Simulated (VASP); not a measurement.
Wanted: the native input for a VASP 6.6.1 run.

| Property | Result |
| --- | --- |
| Task | single point |
| Functional | PBEsol |
| Potentials or basis | VASP PAW PBE potentials, release 64 (Ir) |
| Cutoff | 500 eV |
| k mesh | 18 × 18 × 18 |
| Occupations | fermi-dirac, width 0.05 eV |
| Spin | no spin polarisation |
| Dipole correction | no |
| Further INCAR settings | ALGO = Normal; EDIFF = 1e-06; NBANDS = 10 |

The structure of Ir lies in POSCAR:

```
Ir
1.0
    0.0000000000      1.9197000000      1.9580940000
    1.9197000000      0.0000000000      1.9580940000
    1.9197000000      1.9197000000      0.0000000000
Ir
1
Direct
    0.0000000000      0.0000000000      0.0000000000
```

This cell differs from its parent crystal: zz strain of +2 %.

The input as run:

INCAR

```
SYSTEM = Ir
PREC = Accurate ; ENCUT = 500
EDIFF = 1E-6 ; ISMEAR = -1
SIGMA = 0.05 ; LREAL = .False.
LASPH = .True. ; NELM = 120
ALGO = Normal ; ISIF = 2
LWAVE = .False. ; LCHARG = .False.
GGA = PS ; NBANDS = 10
GGA_COMPAT = .False.
```

KPOINTS

```
regular mesh
0
Gamma
  18 18 18
  0 0 0
```

Potentials or basis: VASP PAW PBE potentials, release 64 (Ir).

Run with:

```bash
$ cat potpaw_PBE.64/Ir/POTCAR > POTCAR
$ mpirun -np 1 vasp_std > vasp.out
```

Results of the run:

- Pressure: -8.8 GPa
- Band gap on the k mesh: zero (an odd number of electrons rules out a gap without spin polarisation)

Caveat: the cell differs from its parent crystal (zz strain of +2 %); the stress differs along the axes, from -14 to -6 GPa; the PAW data sets were made with another functional, which shifts forces and pressure a little; spin-orbit coupling is left out, which moves the levels of the heavy elements.

Wall time 62 s on 1 thread of Intel Xeon 8481C (shared host), peak memory 0.19 GiB.
